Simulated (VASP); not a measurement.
# Sn3O2 (R-3c) in VASP: notebook

The runs below take Sn3O2 through single point, relaxation of cell and atoms, with PBE.

Program: VASP 6.6.1. These are calculated values, not measurements. Logs are shortened: lines on timing, memory, paths and dates and some standing lists are left out, and cuts for length are marked.

## 1. The cell of the first run

It takes space group R-3c (No. 167, trigonal). Conventional cell: a = 5.626 Å, b = 5.626 Å, c = 21.458 Å, α = 90.00°, β = 90.00°, γ = 120.00°. Within 3.0 Å of Sn (site symmetry 2) lie 4 O at 2.28 to 2.95 Å. O (site symmetry 3) has 6 Sn at 2.28 to 2.95 Å and 1 O at 2.60 Å within 3.0 Å.

## 2. Single point, PBE

INCAR

```
PREC = Accurate
ENCUT = 520
EDIFF = 1E-7
ISMEAR = 0
SIGMA = 0.1
LREAL = False
LASPH = True
NELM = 60
ALGO = Normal
ISIF = 2
LWAVE = False
LCHARG = True
GGA = PE
LELF = True
LVHAR = True
NBANDS = 65
```

KPOINTS

```
regular mesh
0
Gamma
  3 3 3
```

POSCAR

```
Sn3O2
1.0
    2.8128468912      1.6239979098      7.1527758278
   -2.8128468912      1.6239979098      7.1527758278
    0.0000000000     -3.2479958197      7.1527758278
Sn O
6 4
Direct
    0.0828122048      0.4171877952      0.7500000000
    0.7500000000      0.0828122048      0.4171877952
    0.4171877952      0.7500000000      0.0828122048
    0.9171877952      0.5828122048      0.2500000000
    0.2500000000      0.9171877952      0.5828122048
    0.5828122048      0.2500000000      0.9171877952
    0.8104957645      0.8104957645      0.8104957645
    0.6895042355      0.6895042355      0.6895042355
    0.1895042355      0.1895042355      0.1895042355
    0.3104957645      0.3104957645      0.3104957645
```

Potentials or basis: VASP PAW PBE potentials, release 64 (Sn_d, O).

Started as:

```bash
$ cat potpaw_PBE.64/Sn_d/POTCAR potpaw_PBE.64/O/POTCAR > POTCAR
$ mpirun -np 1 vasp_std > vasp.out
```

OUTCAR:

```text
PREC = Accurate
   ENCUT = 520
   EDIFF = 1E-7
   ISMEAR = 0
   LREAL = False
   LASPH = True
   NELM = 60
   ISIF = 2
   GGA = PE

 ion  position               nearest neighbor table
   1  0.083  0.417  0.750-   7 2.28   8 2.28   2 3.24   3 3.24   3 3.25   2 3.25   2 3.25   3 3.25

   2  0.750  0.083  0.417-   8 2.28   7 2.28   1 3.24   3 3.24   1 3.25   3 3.25   3 3.25   1 3.25

   3  0.417  0.750  0.083-   7 2.28   8 2.28   1 3.24   2 3.24   1 3.25   2 3.25   2 3.25   1 3.25

   4  0.917  0.583  0.250-   9 2.28  10 2.28   6 3.24   5 3.24   6 3.25   5 3.25   6 3.25   5 3.25

   5  0.250  0.917  0.583-  10 2.28   9 2.28   4 3.24   6 3.24   4 3.25   6 3.25   6 3.25   4 3.25

   6  0.583  0.250  0.917-   9 2.28  10 2.28   4 3.24   5 3.24   4 3.25   5 3.25   5 3.25   4 3.25

   7  0.810  0.810  0.810-   1 2.28   3 2.28   2 2.28
   8  0.690  0.690  0.690-   1 2.28   2 2.28   3 2.28
   9  0.190  0.190  0.190-   4 2.28   6 2.28   5 2.28
  10  0.310  0.310  0.310-   4 2.28   5 2.28   6 2.28

  LATTYP: Found a trigonal (rhomboedric) cell.
 ALAT       =     7.8556781303
 COS(alpha) =     0.7435782732

  Lattice vectors:

 A1 = (   2.8128468912,   1.6239979098,   7.1527758278)
 A2 = (  -2.8128468912,   1.6239979098,   7.1527758278)
 A3 = (   0.0000000000,  -3.2479958197,   7.1527758278)

Analysis of symmetry for initial positions (statically):
=====================================================================
 Subroutine PRICEL returns:
 Original cell was already a primitive cell.

 Routine SETGRP: Setting up the symmetry group for a
 trigonal (rhombohedral) supercell.

 Subroutine GETGRP returns: Found 12 space group operations
 (whereof  6 operations were pure point group operations)
 out of a pool of 12 trial point group operations.

The static configuration has the point symmetry S_6 .
 The point group associated with its full space group is D_3d.

Analysis of symmetry for dynamics (positions and initial velocities):
=====================================================================
 Subroutine PRICEL returns:
 Original cell was already a primitive cell.

 Routine SETGRP: Setting up the symmetry group for a
 trigonal (rhombohedral) supercell.

 Subroutine GETGRP returns: Found 12 space group operations
 (whereof  6 operations were pure point group operations)
 out of a pool of 12 trial point group operations.

The dynamic configuration has the point symmetry S_6 .
 The point group associated with its full space group is D_3d.

 Subroutine INISYM returns: Found 12 space group operations
 (whereof  6 operations are pure point group operations),
 and found     1 'primitive' translations

----------------------------------------------------------------------------------------

                                     Primitive cell

  volume of cell :     196.0457

  direct lattice vectors                    reciprocal lattice vectors
     2.812846891  1.623997910  7.152775828     0.177755854  0.102627390  0.046601954
    -2.812846891  1.623997910  7.152775828    -0.177755854  0.102627390  0.046601954
     0.000000000 -3.247995820  7.152775828     0.000000000 -0.205254780  0.046601954

  length of vectors
     7.855678130  7.855678130  7.855678130     0.210478661  0.210478661  0.210478661

  position of ions in fractional coordinates (direct lattice)
     0.082812205  0.417187795  0.750000000
     0.750000000  0.082812205  0.417187795
     0.417187795  0.750000000  0.082812205
     0.917187795  0.582812205  0.250000000
     0.250000000  0.917187795  0.582812205
     0.582812205  0.250000000  0.917187795
     0.810495764  0.810495764  0.810495764
     0.689504236  0.689504236  0.689504236
     0.189504236  0.189504236  0.189504236
     0.310495764  0.310495764  0.310495764

  ion indices of the primitive-cell ions
   primitive index   ion index
                 1           1
                 2           2
                 3           3
                 4           4
                 5           5
                 6           6
                 7           7
                 8           8
                 9           9
                10          10

----------------------------------------------------------------------------------------

 KPOINTS: regular mesh

Automatic generation of k-mesh.
 Grid dimensions read from file:
 generate k-points for:    3    3    3

 Generating k-lattice:

  Cartesian coordinates                     Fractional coordinates (reciprocal lattice)
     0.059251951  0.034209130  0.015533985     0.333333333  0.000000000  0.000000000
    -0.059251951  0.034209130  0.015533985     0.000000000  0.333333333  0.000000000
     0.000000000 -0.068418260  0.015533985     0.000000000  0.000000000  0.333333333

  Length of vectors
     0.070159554  0.070159554  0.070159554

  Shift w.r.t. Gamma in fractional coordinates (k-lattice)
     0.000000000  0.000000000  0.000000000

 Subroutine IBZKPT returns following result:
[... 58 lines left out ...]
   IVDW    =     0    specifies the selected vdW correction
   LEPSILON=     F    determine dielectric tensor
   LRPA    =     F    only Hartree local field effects (RPA)
 non-spin polarized calculation
 Gauss-broadening in eV      SIGMA  =   0.10
  energy-cutoff  :      520.00
  volume of cell :      196.05
 maximum number of plane-waves:      5301
 NGX is ok and might be reduce to    60

 number of electron     108.0000021 magnetization

 Free energy of the ion-electron system (eV)
  ---------------------------------------------------
  ext. energy  EPLUGINS =         0.00000000
  ---------------------------------------------------
  free energy    TOTEN  =       -49.06302677 eV

  energy without entropy =      -49.03904232  energy(sigma->0) =      -49.05103455

 E-fermi :   7.8525     XC(G=0): -10.3399

 val. band max:        7.5453157799   @ k =   0.0000   0.0000   0.0000
 cond. band min:       7.9080247899   @ k =   0.3333   0.0000   0.0000
 fundamental gap:      0.3627090100
 Fermi energy:         7.8524808544

 k-point     1 :       0.0000    0.0000    0.0000
  band No.  band energies     occupation
      1     -14.6453      2.00000
      2     -14.5852      2.00000
      3     -14.5719      2.00000
      4     -14.5601      2.00000
      5     -14.5282      2.00000
      6     -14.5227      2.00000
[... 57 lines left out ...]
     64      11.4659      0.00000
     65      12.1904      0.00000

 k-point     2 :       0.3333    0.0000    0.0000
  band No.  band energies     occupation
      1     -14.6457      2.00000
      2     -14.6371      2.00000
      3     -14.6262      2.00000
      4     -14.6108      2.00000
      5     -14.5171      2.00000
      6     -14.5129      2.00000
[... 57 lines left out ...]
     64      11.6487      0.00000
     65      12.1464      0.00000

 k-point     3 :       0.3333    0.3333    0.0000
  band No.  band energies     occupation
      1     -14.6484      2.00000
      2     -14.6389      2.00000
      3     -14.6249      2.00000
      4     -14.6091      2.00000
      5     -14.5152      2.00000
      6     -14.5126      2.00000
[... 57 lines left out ...]
     64      11.4807      0.00000
     65      12.1117      0.00000

 k-point     4 :      -0.3333    0.3333    0.0000
  band No.  band energies     occupation
      1     -14.6595      2.00000
      2     -14.6594      2.00000
      3     -14.6306      2.00000
      4     -14.6303      2.00000
      5     -14.5494      2.00000
      6     -14.5492      2.00000
[... 57 lines left out ...]
     64      11.5818      0.00000
     65      12.4005      0.00000

 k-point     5 :       0.3333    0.3333    0.3333
  band No.  band energies     occupation
      1     -14.6385      2.00000
      2     -14.6144      2.00000
      3     -14.5533      2.00000
      4     -14.5515      2.00000
      5     -14.5309      2.00000
      6     -14.5262      2.00000
[... 57 lines left out ...]
     64      11.6081      0.00000
     65      11.8912      0.00000

 k-point     6 :      -0.3333    0.3333    0.3333
  band No.  band energies     occupation
      1     -14.6420      2.00000
      2     -14.6409      2.00000
      3     -14.6208      2.00000
      4     -14.6206      2.00000
      5     -14.5128      2.00000
      6     -14.5118      2.00000
[... 57 lines left out ...]
     64      11.3194      0.00000
     65      12.2137      0.00000

------------------------ aborting loop because EDIFF is reached ----------------------------------------

  FORCE on cell =-STRESS in cart. coord.  units (eV):
  Direction    XX          YY          ZZ          XY          YZ          ZX
  --------------------------------------------------------------------------------------
  -------------------------------------------------------------------------------------
  Total        0.1177392      0.1177392      0.0967376      0.0000000     -0.0000000     -0.0000000
  in kB        0.9622193      0.9622193      0.7905844      0.0000000     -0.0000000     -0.0000000
  external PRESSURE =       0.9050077 kB  Pullay stress =       0.0000000 kB

 VOLUME and BASIS-vectors are now :
 -----------------------------------------------------------------------------
  energy-cutoff  :      520.00
  volume of cell :      196.05
      direct lattice vectors                 reciprocal lattice vectors
     2.812846891  1.623997910  7.152775828     0.177755854  0.102627390  0.046601954
    -2.812846891  1.623997910  7.152775828    -0.177755854  0.102627390  0.046601954
     0.000000000 -3.247995820  7.152775828     0.000000000 -0.205254780  0.046601954

 POSITION                                       TOTAL-FORCE (eV/Angst)
 -----------------------------------------------------------------------------------
     -0.94055     -1.62400      8.94097         0.032372      0.000000      0.000000
      1.87670     -0.00254      8.94097        -0.016186      0.028035      0.000000
     -0.93615      1.62654      8.94097        -0.016186     -0.028035      0.000000
      0.94055      1.62400     12.51736        -0.032372      0.000000      0.000000
     -1.87670      0.00254     12.51736         0.016186     -0.028035      0.000000
      0.93615     -1.62654     12.51736         0.016186      0.028035      0.000000
      0.00000     -0.00000     17.39188        -0.000000     -0.000000      0.039879
      0.00000     -0.00000     14.79561        -0.000000      0.000000     -0.039879
      0.00000     -0.00000      4.06644        -0.000000      0.000000     -0.039879
      0.00000     -0.00000      6.66272        -0.000000     -0.000000      0.039879
 -----------------------------------------------------------------------------------
    total drift:                                0.000000     -0.000000      0.000000

  FREE ENERGIE OF THE ION-ELECTRON SYSTEM (eV)
  ---------------------------------------------------
  free  energy   TOTEN  =       -49.0630267743 eV

  energy  without entropy=      -49.0390423235  energy(sigma->0) =      -49.05103455
```

Run time: 1.8 min. Hardware: 1 thread of Intel Xeon 6975P-C (Granite Rapids), shared host; peak memory 0.48 GiB.

Results:

```yaml
Free_energy: -49.0630 eV
Pressure: 0.1 GPa
Largest_force: 0.040 eV/Å
Band_gap_on_the_k_mesh: zero (bands 54 and 55 overlap by 0.69 eV)
```

Forces in eV/Å, atoms in the order of the input:
```
Sn   0.032  0.000  0.000
Sn  -0.016  0.028  0.000
Sn  -0.016 -0.028  0.000
Sn  -0.032  0.000  0.000
Sn   0.016 -0.028  0.000
Sn   0.016  0.028  0.000
O    0.000  0.000  0.040
O    0.000  0.000 -0.040
O    0.000  0.000 -0.040
O    0.000  0.000  0.040
```

Caveat: the k points lie up to 0.44 Å⁻¹ apart, too coarse for converged energies and pressures of a metal; semilocal functionals underestimate gaps, and a narrow one can read as zero; spin-orbit coupling is left out, which moves the levels of the heavy elements.

## 3. Relaxation of cell and atoms, PBE

This run uses another cell than the first one, of 18.78 Å³/atom.

INCAR

```
PREC = Accurate
ENCUT = 600
EDIFF = 1E-6
ISMEAR = 0
SIGMA = 0.1
LREAL = False
LASPH = True
NELM = 100
ALGO = Normal
ISIF = 3
LWAVE = False
LCHARG = False
GGA = PE
IBRION = 2
NSW = 90
EDIFFG = -0.04
```

KPOINTS

```
Automatic mesh
0
Gamma
  3 3 3
```

POSCAR

```
Sn3O2
1.0
    3.1000121870      1.7897928706      5.6424877111
   -3.1000121870      1.7897928706      5.6424877111
    0.0000000000     -3.5795857414      5.6424877111
Sn O
6 4
Direct
    0.0562500000      0.4437500000      0.7500000000
    0.7500000000      0.0562500000      0.4437500000
    0.4437500000      0.7500000000      0.0562500000
    0.9437500000      0.5562500000      0.2500000000
    0.2500000000      0.9437500000      0.5562500000
    0.5562500000      0.2500000000      0.9437500000
    0.8521800000      0.8521800000      0.8521800000
    0.6478200000      0.6478200000      0.6478200000
    0.1478200000      0.1478200000      0.1478200000
    0.3521800000      0.3521800000      0.3521800000
```

Potentials or basis: VASP PAW PBE potentials, release 64 (Sn_d, O).

Started as:

```bash
$ cat potpaw_PBE.64/Sn_d/POTCAR potpaw_PBE.64/O/POTCAR > POTCAR
$ mpirun -np 1 vasp_std > vasp.out
```

Wall time 28 min (1 thread of Intel Xeon 6975P-C (Granite Rapids), shared host); peak memory 0.44 GiB.

The run converged. Its results:

* Free energy: -49.0208 eV
* Relaxed volume: 19.28 Å³/atom
* Relaxed cell: a = 7.718 Å, b = 7.718 Å, c = 7.718 Å, α = 42.87°, β = 42.87°, γ = 42.87°
* Space group after relaxing (to 0.1 Å): R-3c (No. 167)
* Energy gained by relaxing: 189.9 meV/atom
* Ionic steps: 33
* Pressure after relaxing: -0.1 GPa
* Largest force after relaxing: 0.013 eV/Å
* Band gap on the k mesh: zero (bands 54 and 55 overlap by 0.61 eV)

Forces on the atoms (eV/Å):
```
Sn   0.013  0.000  0.000
Sn  -0.006  0.011  0.000
Sn  -0.006 -0.011  0.000
Sn  -0.013  0.000  0.000
Sn   0.006 -0.011  0.000
Sn   0.006  0.011  0.000
O    0.000  0.000  0.001
O    0.000  0.000 -0.001
O    0.000  0.000 -0.001
O    0.000  0.000  0.001
```

Stress tensor (GPa, compression positive):
```
-0.12  0.00  0.00
 0.00 -0.12  0.00
 0.00  0.00  0.07
```

The path:
```
step  energy change (eV)  largest force (eV/Å)  pressure (GPa)  volume (Å³)
   1              0.0000                0.8023            4.72       187.84
   2             -0.3010                0.4959           -1.53       203.30
   3             -0.3013                0.5064           -1.33       202.64
   4             -0.4161                0.4106           -1.01       200.95
   5             -0.6399                0.3009            0.00       195.93
   6             -0.5626                0.3727            3.36       186.12
   7             -0.7019                0.3433            0.99       192.21
   8             -0.7429                0.1711           -1.43       197.25
   9             -0.7460                0.2126           -0.95       196.20
  10             -0.7880                0.1520           -0.46       193.09
  11             -0.7915                0.1724           -0.25       191.93
  12             -0.8313                0.1833            0.59       189.24
  13             -0.8839                0.2223            3.70       181.21
  14             -0.8885                0.2205            3.72       181.11
  15             -0.9021                0.2127            3.81       180.82
  16             -0.9276                0.1891            4.05       180.24
  17             -0.9655                0.0962            4.75       179.04
  18             -0.9199                0.4183            7.18       176.53
  19             -0.9737                0.1293            5.23       178.39
  20             -1.0356                0.1326            4.64       179.71
  21             -1.1834                0.1684            3.12       183.67
  22             -1.3594                0.3002            1.22       191.54
  23             -1.3280                0.7813            0.22       207.02
  24             -1.4094                0.4857            0.24       199.00
  25             -1.5261                0.3990           -0.81       200.77
  26             -1.6591                0.2976           -3.12       205.55
  27             -1.7646                0.3302           -1.91       200.90
  28             -1.7975                0.4025           -0.29       195.99
  29             -1.7988                0.3848           -0.61       196.93
  30             -1.8517                0.3021           -0.18       195.05
  31             -1.8924                0.1515            0.77       191.47
  32             -1.8975                0.0444           -0.38       193.34
  33             -1.8986                0.0127           -0.05       192.78
```

Final structure:
```yaml
crystal:
  lattice:
    - [2.82028, 1.62829, 6.99675]
    - [-2.82028, 1.62829, 6.99675]
    - [0.00000, -3.25658, 6.99675]
  atoms:
    - { symbol: Sn, position: [0.08405, 0.41595, 0.75000] }
    - { symbol: Sn, position: [0.75000, 0.08405, 0.41595] }
    - { symbol: Sn, position: [0.41595, 0.75000, 0.08405] }
    - { symbol: Sn, position: [0.91595, 0.58405, 0.25000] }
    - { symbol: Sn, position: [0.25000, 0.91595, 0.58405] }
    - { symbol: Sn, position: [0.58405, 0.25000, 0.91595] }
    - { symbol: O, position: [0.81214, 0.81214, 0.81214] }
    - { symbol: O, position: [0.68786, 0.68786, 0.68786] }
    - { symbol: O, position: [0.18786, 0.18786, 0.18786] }
    - { symbol: O, position: [0.31214, 0.31214, 0.31214] }
```

Levels at points of the mesh, in eV from the Fermi level:
```csv
k point,band 51,band 52,band 53,band 54,band 55,band 56,band 57,band 58
"(0.00, 0.00, 0.00)",-2.89,-2.66,-2.66,-0.90,-0.09,0.02,0.02,1.07
```

Caveat: the k points lie up to 0.44 Å⁻¹ apart in the final cell, too coarse for converged energies and pressures of a metal; semilocal functionals underestimate gaps, and a narrow one can read as zero; a cell axis changed by over 15 % at a fixed basis, so the end point is rough; spin-orbit coupling is left out, which moves the levels of the heavy elements.

The gap in the log of VASP goes by the Fermi energy; the results here count the filled bands.